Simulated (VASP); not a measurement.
A run of VASP 6.6.1 is set up as follows.

File INCAR:

```
SYSTEM = SiO2
PREC = Accurate
ENCUT = 520
EDIFF = 1E-6
ISMEAR = 0
SIGMA = 0.02
LREAL = .FALSE.
LASPH = .TRUE.
NELM = 100
ALGO = Normal
ISIF = 2
LWAVE = .FALSE.
LCHARG = .FALSE.
GGA = CA
NBANDS = 44
```

Contents of KPOINTS:

```
regular mesh
0
G
  6 6 4
  0 0 0
```

File POSCAR:

```
SiO2
1.0
    5.0225709136      0.0000000000      0.0000000000
    0.0000000000      5.0225709136      0.0000000000
    0.0000000000      0.0000000000      6.8163960804
Si O
4 8
Direct
    0.1961473708      0.1961473708      0.0000000000
    0.3038526292      0.6961473708      0.7500000000
    0.6961473708      0.3038526292      0.2500000000
    0.8038526292      0.8038526292      0.5000000000
    0.6122954819      0.7375222713      0.6828354137
    0.3877045181      0.2624777287      0.1828354137
    0.7375222713      0.6122954819      0.3171645863
    0.2375222713      0.8877045181      0.9328354137
    0.2624777287      0.3877045181      0.8171645863
    0.1122954819      0.7624777287      0.5671645863
    0.8877045181      0.2375222713      0.0671645863
    0.7624777287      0.1122954819      0.4328354137
```

Potentials or basis: VASP PAW LDA potentials, release 64 (Si, O).

The run is started by

```sh
$ cat potpaw_LDA.64/Si/POTCAR potpaw_LDA.64/O/POTCAR > POTCAR
$ mpirun -np 1 vasp_std > vasp.out
```

Question: What does it give for the pressure?

Answer: -2.9 GPa.

Question: What does it give for the band gap on the k mesh?

Answer: 5.42 eV.

Question: Predict the largest force.

Answer: 0.575 eV/Å.

Stress tensor (GPa, compression positive):
```
-4.35  0.00  0.00
 0.00 -4.35  0.00
 0.00  0.00 -0.14
```

Caveat: the cell differs from its parent crystal (biaxial strain in the a-b plane: +1.5 %). A k mesh can miss the band edges.

The LDA single point behind this (12 atoms in its input) needed 92 s on one MPI rank of Intel Xeon 6975P-C (Granite Rapids). The host was shared with other jobs.
